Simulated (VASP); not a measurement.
# TiO (F-43m) in VASP: notebook, part 3 of 3

VASP 6.6.1. The steps go on from the part before.

### 5 Single point, r2SCAN, collinear spin, zero start

Input file POSCAR:

```
TiO
1.0
    0.0000000000      2.4692916300      2.4692916300
    2.4692916300      0.0000000000      2.4692916300
    2.4692916300      2.4692916300      0.0000000000
Ti O
1 1
Direct
    0.0000000000      0.0000000000      0.0000000000
    0.2500000000      0.2500000000      0.2500000000
```

Input file INCAR.step1:

```
SYSTEM = TiO
PREC     = Accurate       ! precision mode
ENCUT    = 660            ! plane-wave cutoff, eV
ISMEAR   = 0              ! smearing method
SIGMA    = 0.05           ! smearing width, eV
LREAL    = .FALSE.        ! projectors in reciprocal space
LASPH    = .TRUE.         ! aspherical terms in the spheres
NELM     = 200            ! most SCF steps
ISPIN    = 2              ! spin polarisation
MAGMOM   = 0 0            ! initial moments
LMAXMIX  = 4              ! l up to which the mixer works
NBANDS   = 20             ! bands
GGA      = PE             ! functional
ALGO     = Normal         ! electronic algorithm
EDIFF    = 1E-5           ! SCF threshold, eV
LWAVE    = .TRUE.         ! write WAVECAR
LCHARG   = .FALSE.        ! write CHGCAR
GGA_COMPAT= .FALSE.
```

Input file INCAR.step2:

```
SYSTEM = TiO
PREC     = Accurate       ! precision mode
ENCUT    = 660            ! plane-wave cutoff, eV
EDIFF    = 1E-6           ! SCF threshold, eV
ISMEAR   = 0              ! smearing method
SIGMA    = 0.05           ! smearing width, eV
LREAL    = .FALSE.        ! projectors in reciprocal space
LASPH    = .TRUE.         ! aspherical terms in the spheres
NELM     = 200            ! most SCF steps
ALGO     = Normal         ! electronic algorithm
ISIF     = 2              ! what is computed and relaxed
LWAVE    = .FALSE.        ! write WAVECAR
LCHARG   = .TRUE.         ! write CHGCAR
ISPIN    = 2              ! spin polarisation
MAGMOM   = 0 0            ! initial moments
LORBIT   = 11             ! projections on sites
LMAXMIX  = 4              ! l up to which the mixer works
METAGGA  = R2SCAN         ! meta-GGA
LMIXTAU  = .TRUE.       
LELF     = .TRUE.         ! ELF
LVHAR    = .TRUE.       
NBANDS   = 20             ! bands
ISTART   = 1            
GGA_COMPAT= .FALSE.
```

Input file KPOINTS:

```
Automatic mesh
0
G
  7 7 7
  0 0 0
```

Potentials or basis: VASP PAW PBE potentials, release 64 (Ti_sv, O).

Launch:

```bash
cat potpaw_PBE.64/Ti_sv/POTCAR potpaw_PBE.64/O/POTCAR > POTCAR
cp INCAR.step1 INCAR
mpirun -np 1 vasp_std > vasp.out
cp INCAR.step2 INCAR
mpirun -np 1 vasp_std > vasp.out
```

OUTCAR:

```text
SYSTEM = TiO
   PREC = Accurate
   ENCUT = 660
   EDIFF = 1E-6
   ISMEAR = 0
   LREAL = .FALSE.
   LASPH = .TRUE.
   NELM = 200
   ISIF = 2
   ISPIN = 2
   LORBIT = 11
   METAGGA = R2SCAN
   ISTART = 1

 ion  position               nearest neighbor table
   1  0.000  0.000  0.000-   2 2.14   2 2.14   2 2.14   2 2.14
   2  0.250  0.250  0.250-   1 2.14   1 2.14   1 2.14   1 2.14

  LATTYP: Found a face centered cubic cell.
 ALAT       =     4.9385832600

  Lattice vectors:

 A1 = (   0.0000000000,   2.4692916300,   2.4692916300)
 A2 = (   2.4692916300,   0.0000000000,   2.4692916300)
 A3 = (   2.4692916300,   2.4692916300,   0.0000000000)

Analysis of symmetry for initial positions (statically):
=====================================================================
 Subroutine PRICEL returns:
 Original cell was already a primitive cell.

 Routine SETGRP: Setting up the symmetry group for a
 face centered cubic supercell.

 Subroutine GETGRP returns: Found 24 space group operations
 (whereof 24 operations were pure point group operations)
 out of a pool of 48 trial point group operations.

The static configuration has the point symmetry T_d .

Analysis of symmetry for dynamics (positions and initial velocities):
=====================================================================
 Subroutine PRICEL returns:
 Original cell was already a primitive cell.

 Routine SETGRP: Setting up the symmetry group for a
 face centered cubic supercell.

 Subroutine GETGRP returns: Found 24 space group operations
 (whereof 24 operations were pure point group operations)
 out of a pool of 48 trial point group operations.

The dynamic configuration has the point symmetry T_d .

Analysis of structural, dynamic, and magnetic symmetry:
=====================================================================
 Subroutine PRICEL returns:
 Original cell was already a primitive cell.

 Routine SETGRP: Setting up the symmetry group for a
 face centered cubic supercell.

 Subroutine GETGRP returns: Found 24 space group operations
 (whereof 24 operations were pure point group operations)
 out of a pool of 48 trial point group operations.

The overall configuration has the point symmetry T_d .

 Subroutine INISYM returns: Found 24 space group operations
 (whereof 24 operations are pure point group operations),
 and found     1 'primitive' translations

----------------------------------------------------------------------------------------

                                     Primitive cell

  volume of cell :      30.1125

  direct lattice vectors                    reciprocal lattice vectors
     0.000000000  2.469291630  2.469291630    -0.202487221  0.202487221  0.202487221
     2.469291630  0.000000000  2.469291630     0.202487221 -0.202487221  0.202487221
     2.469291630  2.469291630  0.000000000     0.202487221  0.202487221 -0.202487221

  length of vectors
     3.492105713  3.492105713  3.492105713     0.350718155  0.350718155  0.350718155

  position of ions in fractional coordinates (direct lattice)
     0.000000000  0.000000000  0.000000000
[... 65 lines left out ...]
   ISTART =      1    job   : 0-new  1-cont  2-samecut
   ICHARG =      0    charge: 1-file 2-atom 10-const
   ISPIN  =      2    spin polarized calculation?
   LNONCOLLINEAR =      F non collinear calculations
   LSORBIT =      F    spin-orbit coupling
   LASPH  =      T    aspherical Exc in radial PAW
   ENCUT  =  660.0 eV  48.51 Ry    6.96 a.u.   7.32  7.32  7.32*2*pi/ulx,y,z
   NELM   =    200;   NELMIN=  2; NELMDL=  0     # of ELM steps
   EDIFF  = 0.1E-05   stopping-criterion for ELM
   LREAL  =      F    real-space projection
   EDIFFG = 0.1E-04   stopping-criterion for IOM
   NSW    =      0    number of steps for IOM
   IBRION =     -1    ionic relax: 0-MD 1-quasi-New 2-CG
   NFREE  =      0    steps in history (QN), initial steepest desc. (CG)
   ISIF   =      2    stress and relaxation
   ISYM   =      2    0-nonsym 1-usesym 2-fastsym
   POTIM  = 0.5000    time-step for ionic-motion
   TEBEG  =    0.0;   TEEND  =   0.0 temperature during run
   PSTRESS=    0.0 pullay stress
   NELECT =      18.0000    total number of electrons
   NUPDOWN=      -1.0000    fix difference up-down
   EMIN   =  10.00;   EMAX   =-10.00  energy-range for DOS
   EFERMI =   0.00;   METHOD = LEGACY
   ISMEAR =     0;   SIGMA  =   0.05  broadening in eV -4-tet -1-fermi 0-gaus
   EFERMI_NEDOS =   21; number of points for ismear=-14 and -15
   IALGO  =     38    algorithm
   IMIX   =      4    mixing-type and parameters
     AMIX     =   0.40;   BMIX     =  1.00
     AMIX_MAG =   1.60;   BMIX_MAG =  1.00
  volume/ion in A,a.u.               =      15.06       101.60
  Fermi-wavevector in a.u.,A,eV,Ry     =   1.379060  2.606046 25.875663  1.901808
  Thomas-Fermi vector in A             =   2.504065
   LORBIT       =     11    0 simple, 1 ext, 2 COOP (PROOUT), +10 PAW based schemes
   METAGGA = R2SCAN    functional components
   LHFCALC =     F    Hartree Fock is set to
   AEXX    =    0.0000 exact exchange contribution
   IVDW    =     0    specifies the selected vdW correction
   LEPSILON=     F    determine dielectric tensor
   LRPA    =     F    only Hartree local field effects (RPA)
 spin polarized calculation
 Gauss-broadening in eV      SIGMA  =   0.05
  energy-cutoff  :      660.00
  volume of cell :       30.11
 maximum number of plane-waves:      1211
 NGX is ok and might be reduce to    30

 number of electron      18.0000001 magnetization       0.0003054

 number of electron      18.0000001 magnetization      -0.0008164

 Free energy of the ion-electron system (eV)
  ---------------------------------------------------
  ext. energy  EPLUGINS =         0.00000000
  ---------------------------------------------------
  free energy    TOTEN  =       -23.15334692 eV

  energy without entropy =      -23.14664895  energy(sigma->0) =      -23.14999794

 E-fermi :   6.6958     XC(G=0): -10.9985

 val. band max:        6.6948421779   @ k =   0.1429   0.1429   0.0000
 cond. band min:       6.7038795029   @ k =  -0.2857   0.1429   0.0000
 fundamental gap:      0.0090373250
 Fermi energy:         6.6957994484

 spin component 1

 k-point     1 :       0.0000    0.0000    0.0000
  band No.  band energies     occupation
      1     -54.1482      1.00000
      2     -29.2783      1.00000
      3     -29.2783      1.00000
      4     -29.2783      1.00000
      5     -14.9340      1.00000
      6       0.1454      1.00000
[... 436 lines left out ...]
      6      -0.1938      1.00000
[... 12 lines left out ...]
     19      25.6625      0.00000
     20      26.6004      0.00000
 Fermi energy:         6.6957994484

 spin component 2

 k-point     1 :       0.0000    0.0000    0.0000
  band No.  band energies     occupation
      1     -54.1483      1.00000
      2     -29.2784      1.00000
      3     -29.2784      1.00000
      4     -29.2784      1.00000
      5     -14.9346      1.00000
      6       0.1449      1.00000
[... 449 lines left out ...]
     19      25.6626      0.00000
     20      26.6006      0.00000

------------------------ aborting loop because EDIFF is reached ----------------------------------------

  FORCE on cell =-STRESS in cart. coord.  units (eV):
  Direction    XX          YY          ZZ          XY          YZ          ZX
  --------------------------------------------------------------------------------------
  -------------------------------------------------------------------------------------
  Total       -4.5710205     -4.5710205     -4.5710205      0.0000000      0.0000000      0.0000000
  in kB     -243.2072994   -243.2072994   -243.2072994      0.0000000      0.0000000      0.0000000
  external PRESSURE =    -243.2072994 kB  Pullay stress =       0.0000000 kB

 VOLUME and BASIS-vectors are now :
 -----------------------------------------------------------------------------
  energy-cutoff  :      660.00
  volume of cell :       30.11
      direct lattice vectors                 reciprocal lattice vectors
     0.000000000  2.469291630  2.469291630    -0.202487221  0.202487221  0.202487221
     2.469291630  0.000000000  2.469291630     0.202487221 -0.202487221  0.202487221
     2.469291630  2.469291630  0.000000000     0.202487221  0.202487221 -0.202487221

 POSITION                                       TOTAL-FORCE (eV/Angst)
 -----------------------------------------------------------------------------------
      0.00000      0.00000      0.00000         0.000000      0.000000     -0.000000
      1.23465      1.23465      1.23465        -0.000000     -0.000000      0.000000
 -----------------------------------------------------------------------------------
    total drift:                               -0.000000     -0.000000     -0.000000

  FREE ENERGIE OF THE ION-ELECTRON SYSTEM (eV)
  ---------------------------------------------------
  free  energy   TOTEN  =       -23.1533469239 eV

  energy  without entropy=      -23.1466489530  energy(sigma->0) =      -23.14999794

 total charge

# of ion       s       p       d       tot
------------------------------------------
    1        2.129   6.101   1.767   9.997
    2        1.561   3.437   0.000   4.998
--------------------------------------------------
tot          3.690   9.538   1.767  14.994

 magnetization (x)

# of ion       s       p       d       tot
------------------------------------------
    1       -0.000  -0.000  -0.000  -0.000
    2       -0.000  -0.000   0.000  -0.000
--------------------------------------------------
tot         -0.000  -0.000  -0.000  -0.000
```

It took 2.3 min on 1 thread of Intel Xeon 8481C, shared host; peak memory 0.21 GiB.

What came out:

* Free energy: -23.1533 eV
* Pressure: -24.3 GPa
* Band gap on the k mesh: zero (filled and empty bands overlap)
* Net moment: 0.00 μB per cell
* Valence electrons inside the program's atomic spheres: Ti 10.00; O 5.00

Caveat: the cell stands under tension; the PAW data sets were made with another functional, which shifts forces and pressure a little; semilocal functionals often make such compounds metallic where correlation or magnetic order opens a gap, which also shifts bond lengths.

The gap in the log of VASP goes by the Fermi energy; the results here count the filled bands.